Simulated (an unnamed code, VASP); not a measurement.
LuTl2N3: VASP beside the unnamed code

Contents of POSCAR:

```
LuTl2N3
1.0
    2.8677002947     -5.5680796582      0.0000000000
    2.8677002947      5.5680796582      0.0000000000
    0.0000000000      0.0000000000      3.4186161982
Lu Tl N
1 2 3
Direct
    0.5000000000      0.5000000000      0.0000000000
    0.0000000000      0.5000000000      0.5000000000
    0.5000000000      0.0000000000      0.5000000000
    0.3070000000      0.6930000000      0.0000000000
    0.6930000000      0.3070000000      0.0000000000
    0.0000000000      0.0000000000      0.5000000000
```

Contents of INCAR.step1:

```
SYSTEM = LuTl2N3
PREC = Accurate ; ENCUT = 520
ISMEAR = -1 ; SIGMA = 0.03
LREAL = .FALSE. ; LASPH = .TRUE.
NELM = 100 ; NBANDS = 42
GGA = PE ; ALGO = Normal
EDIFF = 1E-4 ; LWAVE = .TRUE.
LCHARG = .FALSE.
```

The input INCAR.step2:

```
SYSTEM = LuTl2N3
PREC = Accurate ; ENCUT = 520
EDIFF = 1E-6 ; ISMEAR = -1
SIGMA = 0.03 ; LREAL = .FALSE.
LASPH = .TRUE. ; NELM = 100
ALGO = Normal ; ISIF = 2
LWAVE = .FALSE. ; LCHARG = .TRUE.
METAGGA = R2SCAN ; LMIXTAU = .TRUE.
LUSE_VDW = .TRUE. ; IVDW_NL = 2
BPARAM = 11.95 ; CPARAM = 0.0093
LELF = .TRUE. ; LVHAR = .TRUE.
NBANDS = 42 ; ISTART = 1
```

KPOINTS

```
regular mesh
0
G
  6 6 8
  0 0 0
```

Input for the unnamed code:

```yaml
crystal:
  lattice:
    - [2.8677002947, -5.5680796582, 0.0]
    - [2.8677002947, 5.5680796582, 0.0]
    - [0.0, 0.0, 3.4186161982]
  atoms:
    - { symbol: Lu, position: [0.5, 0.5, 0.0] }
    - { symbol: Tl, position: [0.0, 0.5, 0.5] }
    - { symbol: Tl, position: [0.5, 0.0, 0.5] }
    - { symbol: "N", position: [0.307, 0.693, 0.0] }
    - { symbol: "N", position: [0.693, 0.307, 0.0] }
    - { symbol: "N", position: [0.0, 0.0, 0.5] }
kpoints:
  mp_grid: { grid: [6, 6, 8] }
  band_path:
    path:
      - [0.0, 0.0, 0.0]
      - [-0.5, 0.5, 0.0]
      - [-0.3163126908, 0.6836873092, 0.0]
      - [0.3163126908, 0.3163126908, 0.0]
      - [0.0, 0.0, 0.5]
      - [0.3163126908, 0.3163126908, 0.5]
      - [-0.3163126908, 0.6836873092, 0.5]
      - [-0.5, 0.5, 0.5]
      - [0.0, 0.5, 0.0]
    npoints: 1
hamiltonian:
  xc: r2scan
  dispersion: rvv10
scf:
  occupations: { method: fermi_dirac, width: 0.03 }
  n_extra_bands: 5
output:
  forces: true
  stress: true
  eigenvalues: true
  write_density: true
  write_potential: true
  elf: true
  volumetric_format: npy
```

Alike in both runs: task single point; functional r2SCAN; dispersion rVV10; k mesh 6 × 6 × 8; occupations fermi-dirac, width 0.03 eV; no spin polarisation.

|  | VASP | unnamed code |
| --- | --- | --- |
| version | VASP 6.6.1 | unnamed code |
| potentials or method | VASP PAW PBE potentials, release 64 (Lu, Tl_d, N) | plane waves, PAW |
| plane-wave cutoff (eV) | 520 | 500 |
| valence electrons in the cell | 66 | 66 |

VASP gave:

* pressure (GPa): 0.9
* traceless stress, the component that is largest in VASP (GPa): -1.10
* rms of the force components (eV/Å): 0.049

Task: Estimate the unnamed code's values.

Result: Pressure (GPa): 0.3; traceless stress, the component that is largest in VASP (GPa): -0.89; rms of the force components (eV/Å): 0.011.

VASP's potentials were made for PBE, not for r2SCAN. Atom by atom the forces differ by 0.037 eV/Å (rms over components).

Spin-orbit coupling is off throughout.

Run times:

- unnamed code: 28 s of wall time on 2 threads of an AMD EPYC 7R13 (Zen 3), started by `dft run input.yaml --threads 2 --pin off --max-ram 29491MiB --backend cpu --events-out ev --progress --plain --runs-dir out`.

Each run was timed once on a shared host, so it is rough. A time includes anything else that the run computed. The unnamed code was a development build.
